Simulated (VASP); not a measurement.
# AsP in VASP: dielectric tensor with PBE

Aim: the dielectric tensor of AsP with PBE.

Everything below comes from runs of VASP 6.6.1. Logs are shortened: lines on timing, memory, paths and dates and some standing lists are left out, and cuts for length are marked.

## 1. The cell of the first run

The cell holds a slab with vacuum, 2 atoms: a = 3.433 Å, b = 3.433 Å, c = 26.283 Å, α = 90.00°, β = 90.00°, γ = 120.00°.

## 2. Dielectric tensor, PBE

The input, INCAR:

```
ALGO = Normal
DIPOL = 0.5 0.5 0.347
EDIFF = 1E-8
ENCUT = 400
GGA = PE
GGA_COMPAT = F
IDIPOL = 3
ISIF = 2
ISMEAR = 0
LASPH = T
LCHARG = F
LDIPOL = T
LEPSILON = T
LREAL = F
LWAVE = F
NELM = 120
NELMDL = -8
PREC = Accurate
SIGMA = 0.01
```

The input, KPOINTS:

```
k-points
0
Gamma
  9 9 1
```

The input, POSCAR:

```
AsP
1.0
    3.4334971633      0.0000000000      0.0000000000
   -1.7167485816      2.9734957673      0.0000000000
    0.0000000000      0.0000000000     26.2827734898
P As
1 1
Direct
    0.3333333333      0.6666666667      0.3223085358
    0.6666666667      0.3333333333      0.3717349125
```

Potentials or basis: VASP PAW PBE potentials, release 64 (P, As).

The run is started by

```console
> cat potpaw_PBE.64/P/POTCAR potpaw_PBE.64/As/POTCAR > POTCAR
> mpirun -np 1 vasp_std > vasp.out
```

OUTCAR:

```text
EDIFF = 1E-8
   ENCUT = 400
   GGA = PE
   ISIF = 2
   ISMEAR = 0
   LASPH = T
   LEPSILON = T
   LREAL = F
   NELM = 120
   NELMDL = -8
   PREC = Accurate

 ion  position               nearest neighbor table
   1  0.333  0.667  0.322-   2 2.37   2 2.37   2 2.37
   2  0.667  0.333  0.372-   1 2.37   1 2.37   1 2.37

  LATTYP: Found a hexagonal cell.
 ALAT       =     3.4334971633
 C/A-ratio  =     7.6548114764

  Lattice vectors:

 A1 = (   3.4334971633,   0.0000000000,   0.0000000000)
 A2 = (  -1.7167485816,   2.9734957673,   0.0000000000)
 A3 = (   0.0000000000,   0.0000000000,  26.2827734898)

Analysis of symmetry for initial positions (statically):
=====================================================================
 Subroutine PRICEL returns:
 Original cell was already a primitive cell.

 Routine SETGRP: Setting up the symmetry group for a
 hexagonal supercell.

 Subroutine GETGRP returns: Found  6 space group operations
 (whereof  6 operations were pure point group operations)
 out of a pool of 24 trial point group operations.

The static configuration has the point symmetry C_3v.

Analysis of symmetry for dynamics (positions and initial velocities):
=====================================================================
 Subroutine PRICEL returns:
 Original cell was already a primitive cell.

 Routine SETGRP: Setting up the symmetry group for a
 hexagonal supercell.

 Subroutine GETGRP returns: Found  6 space group operations
 (whereof  6 operations were pure point group operations)
 out of a pool of 24 trial point group operations.

The dynamic configuration has the point symmetry C_3v.

 Subroutine INISYM returns: Found  6 space group operations
 (whereof  6 operations are pure point group operations),
 and found     1 'primitive' translations

----------------------------------------------------------------------------------------

                                     Primitive cell

  volume of cell :     268.3337

  direct lattice vectors                    reciprocal lattice vectors
     3.433497163  0.000000000  0.000000000     0.291248238  0.168152249  0.000000000
    -1.716748582  2.973495767  0.000000000     0.000000000  0.336304498  0.000000000
     0.000000000  0.000000000 26.282773490     0.000000000  0.000000000  0.038047735

  length of vectors
     3.433497163  3.433497163 26.282773490     0.336304498  0.336304498  0.038047735

  position of ions in fractional coordinates (direct lattice)
     0.333333333  0.666666667  0.322308536
     0.666666667  0.333333333  0.371734913

  ion indices of the primitive-cell ions
   primitive index   ion index
                 1           1
                 2           2

----------------------------------------------------------------------------------------

 KPOINTS: k-points

Automatic generation of k-mesh.
 Grid dimensions read from file:
 generate k-points for:    9    9    1

 Generating k-lattice:

  Cartesian coordinates                     Fractional coordinates (reciprocal lattice)
     0.032360915  0.018683583  0.000000000     0.111111111  0.000000000  0.000000000
     0.000000000  0.037367166  0.000000000     0.000000000  0.111111111  0.000000000
     0.000000000  0.000000000  0.038047735     0.000000000  0.000000000  1.000000000

  Length of vectors
     0.037367166  0.037367166  0.038047735

  Shift w.r.t. Gamma in fractional coordinates (k-lattice)
     0.000000000  0.000000000  0.000000000

 Subroutine IBZKPT returns following result:
 ===========================================

 Found     12 irreducible k-points:

 Following reciprocal coordinates:
            Coordinates               Weight
  0.000000  0.000000  0.000000      1.000000
  0.111111 -0.000000  0.000000      6.000000
  0.222222 -0.000000  0.000000      6.000000
  0.333333  0.000000  0.000000      6.000000
  0.444444 -0.000000  0.000000      6.000000
  0.111111  0.111111  0.000000      6.000000
  0.222222  0.111111  0.000000     12.000000
  0.333333  0.111111  0.000000     12.000000
  0.444444  0.111111  0.000000      6.000000
  0.222222  0.222222  0.000000      6.000000
  0.333333  0.222222  0.000000     12.000000
  0.333333  0.333333  0.000000      2.000000
   k-points           NKPTS =     12   k-points in BZ     NKDIM =     12   number of bands    NBANDS=      9
[... 16 lines left out ...]
   NELM   =    120;   NELMIN=  2; NELMDL= -8     # of ELM steps
   EDIFF  = 0.1E-07   stopping-criterion for ELM
   LREAL  =      F    real-space projection
   EDIFFG = 0.1E-06   stopping-criterion for IOM
   NSW    =      0    number of steps for IOM
   IBRION =     -1    ionic relax: 0-MD 1-quasi-New 2-CG
   NFREE  =      0    steps in history (QN), initial steepest desc. (CG)
   ISIF   =      2    stress and relaxation
   ISYM   =      2    0-nonsym 1-usesym 2-fastsym
   POTIM  = 0.5000    time-step for ionic-motion
   TEBEG  =    0.0;   TEEND  =   0.0 temperature during run
   PSTRESS=    0.0 pullay stress
   NELECT =      10.0000    total number of electrons
   NUPDOWN=      -1.0000    fix difference up-down
   EMIN   =  10.00;   EMAX   =-10.00  energy-range for DOS
   EFERMI =   0.00;   METHOD = LEGACY
   ISMEAR =     0;   SIGMA  =   0.01  broadening in eV -4-tet -1-fermi 0-gaus
   EFERMI_NEDOS =   21; number of points for ismear=-14 and -15
   IALGO  =     38    algorithm
   IMIX   =      4    mixing-type and parameters
     AMIX     =   0.40;   BMIX     =  1.00
     AMIX_MAG =   1.60;   BMIX_MAG =  1.00
  volume/ion in A,a.u.               =     134.17       905.40
  Fermi-wavevector in a.u.,A,eV,Ry     =   0.546827  1.033353  4.068407  0.299020
  Thomas-Fermi vector in A             =   1.576808
   LORBIT       =      0    0 simple, 1 ext, 2 COOP (PROOUT), +10 PAW based schemes
   GGA     = PE    functional components
   LHFCALC =     F    Hartree Fock is set to
   AEXX    =    0.0000 exact exchange contribution
   IVDW    =     0    specifies the selected vdW correction
   LEPSILON=     T    determine dielectric tensor
   LRPA    =     F    only Hartree local field effects (RPA)
 non-spin polarized calculation
 Gauss-broadening in eV      SIGMA  =   0.01
  energy-cutoff  :      400.00
  volume of cell :      268.33
 maximum number of plane-waves:      4921
 NGX is ok and might be reduce to    24
   NGX = 11   NGY = 11   NGZ = 85

--------------------------------------- Ionic step        1  -------------------------------------------

 number of electron      10.0000000 magnetization

 dipolmoment           0.000000      0.000000      0.000014 electrons x Angstroem

 number of electron       9.9999997 magnetization

 dipolmoment           0.000000      0.000000     -0.026469 electrons x Angstroem

 E-fermi :  -4.1810     XC(G=0):  -1.9970

 val. band max:       -4.2822361895   @ k =   0.0000   0.0000   0.0000
 cond. band min:      -2.3811189332   @ k =   0.3333   0.0000   0.0000
 fundamental gap:      1.9011172563
 Fermi energy:        -4.1809747941

 k-point     1 :       0.0000    0.0000    0.0000
  band No.  band energies     occupation
      1     -18.0558      2.00000
      2     -10.8385      2.00000
      3      -4.6069      2.00000
      4      -4.2822      2.00000
      5      -4.2822      2.00000
      6      -1.4173      0.00000
      7      -0.4261      0.00000
      8      -0.4261      0.00000
      9       0.8543      0.00000
[... 121 lines left out ...]
 k-point    12 :       0.3333    0.3333    0.0000
  band No.  band energies     occupation
      1     -14.2701      2.00000
      2     -13.7025      2.00000
      3      -9.0802      2.00000
      4      -6.0551      2.00000
      5      -6.0254      2.00000
      6      -2.0177      0.00000
      7       0.9246      0.00000
      8       1.0335      0.00000
      9       4.1395      0.00000

 vacuum level on the upper side and lower side of the slab       (xc-potential included)        -0.264         0.205

  FORCE on cell =-STRESS in cart. coord.  units (eV):
  Direction    XX          YY          ZZ          XY          YZ          ZX
  --------------------------------------------------------------------------------------
  -------------------------------------------------------------------------------------
  Total        0.4751802      0.4751802      0.4998293      0.0000000      0.0000000      0.0000000
  in kB        2.8372247      2.8372247      2.9844006      0.0000000      0.0000000      0.0000000
  external PRESSURE =       2.8862834 kB  Pullay stress =       0.0000000 kB

 VOLUME and BASIS-vectors are now :
 -----------------------------------------------------------------------------
  energy-cutoff  :      400.00
  volume of cell :      268.33
      direct lattice vectors                 reciprocal lattice vectors
     3.433497163  0.000000000  0.000000000     0.291248238  0.168152249  0.000000000
    -1.716748582  2.973495767  0.000000000     0.000000000  0.336304498  0.000000000
     0.000000000  0.000000000 26.282773490     0.000000000  0.000000000  0.038047735

 POSITION                                       TOTAL-FORCE (eV/Angst)
 -----------------------------------------------------------------------------------
     -0.00000      1.98233      8.47116         0.000000     -0.000000     -0.388545
      1.71675      0.99117      9.77022        -0.000000      0.000000      0.388545
 -----------------------------------------------------------------------------------
    total drift:                                0.000000      0.000000      0.000157

  FREE ENERGIE OF THE ION-ELECTRON SYSTEM (eV)
  ---------------------------------------------------
  free  energy   TOTEN  =        -9.9313094786 eV

  energy  without entropy=       -9.9313094786  energy(sigma->0) =       -9.93130948

 HEAD OF MICROSCOPIC STATIC DIELECTRIC TENSOR (INDEPENDENT PARTICLE, excluding Hartree and local field effects)
 ------------------------------------------------------
           3.246760     0.000000     0.000000
           0.000000     3.246760     0.000000
           0.000000     0.000000     1.875863
 ------------------------------------------------------

 Free energy of the ion-electron system (eV)
  ---------------------------------------------------
  ---------------------------------------------------
  free energy    TOTEN  =        -1.68760466 eV

  energy without entropy =       -1.68760466

------------------------ aborting loop because EDIFF is reached ----------------------------------------

--------------------------------------- Ionic step        2  -------------------------------------------

------------------------ aborting loop because EDIFF is reached ----------------------------------------

--------------------------------------- Ionic step        3  -------------------------------------------

 Free energy of the ion-electron system (eV)
  ---------------------------------------------------
  ---------------------------------------------------
  free energy    TOTEN  =        -0.09896592 eV

  energy without entropy =       -0.09896592

------------------------ aborting loop because EDIFF is reached ----------------------------------------

 PIEZOELECTRIC TENSOR FIELD DIRECTION 3  (e Angst)
 -----------------------------------------------------------------------------
     0.06403  0.00000  0.00000           (  0.01325  0.00000  0.00000)
    -0.00000  0.06403 -0.00000           (  0.00000  0.01325  0.00000)
    -0.00000  0.00000  0.00622           (  0.00000  0.00000  0.00328)

 PIEZOELECTRIC TENSOR FIELD DIRECTION 3  (C/m^2)
 -----------------------------------------------------------------------------
     0.00382  0.00000  0.00000
    -0.00000  0.00382 -0.00000
    -0.00000  0.00000  0.00037

 MACROSCOPIC STATIC DIELECTRIC TENSOR (including local field effects in DFT)
 ------------------------------------------------------
           3.084857     0.000000    -0.000000
           0.000000     3.084857     0.000000
          -0.000000    -0.000000     1.146884
 ------------------------------------------------------

 PIEZOELECTRIC TENSOR (including local field effects)  for field in x, y, z        (e  Angst)
          XX          YY          ZZ          XY          YZ          ZX
  --------------------------------------------------------------------------------
  x    -0.00000     0.00000     0.00000    -0.42684     0.00000     0.58385
  y    -0.42684     0.42684     0.00000     0.00000     0.58385     0.00000
  z     0.06403     0.06403     0.00622     0.00000     0.00000     0.00000

 PIEZOELECTRIC TENSOR (including local field effects)  for field in x, y, z        (C/m^2)
          XX          YY          ZZ          XY          YZ          ZX
  --------------------------------------------------------------------------------
  x    -0.00000     0.00000     0.00000    -0.02549     0.00000     0.03486
  y    -0.02549     0.02549     0.00000     0.00000     0.03486     0.00000
  z     0.00382     0.00382     0.00037     0.00000     0.00000     0.00000

 BORN EFFECTIVE CHARGES (including local field effects) (in |e|, cummulative output)
 ---------------------------------------------------------------------------------
 ion    1
    1    -0.44857    -0.00000    -0.00000
    2    -0.00000    -0.44857    -0.00000
    3    -0.00000    -0.00000    -0.01761
 ion    2
    1     0.44857     0.00000     0.00000
    2     0.00000     0.44857     0.00000
    3     0.00000     0.00000     0.01761

 vacuum level on the upper side and lower side of the slab         1.333         1.808
```

Run time: 5.7 min. Hardware: 1 thread of Intel Xeon 8481C, shared host; peak memory 0.44 GiB.

Results:

```yaml
Band_gap_on_the_k_mesh: 1.90 eV (least direct gap 2.29 eV)
Electronic_dielectric_tensor_diagonal: 3.08, 3.08, 1.15
Born_charges_mean_of_the_diagonal: P -0.30; As +0.30 e
```

Levels at points of the mesh, in eV from the valence-band top:
```csv
k point,band 3,band 4,band 5,band 6,band 7,band 8
"(0.00, 0.00, 0.00)",-0.32,0.00,0.00,2.86,3.86,3.86
```

Electronic dielectric tensor:
```
3.08 0.00 0.00
0.00 3.08 0.00
0.00 0.00 1.15
```

Born effective charge tensors (e):
atom 1, P
```
-0.45  0.00  0.00
 0.00 -0.45  0.00
 0.00  0.00 -0.02
```
atom 2, As
```
0.45 0.00 0.00
0.00 0.45 0.00
0.00 0.00 0.02
```
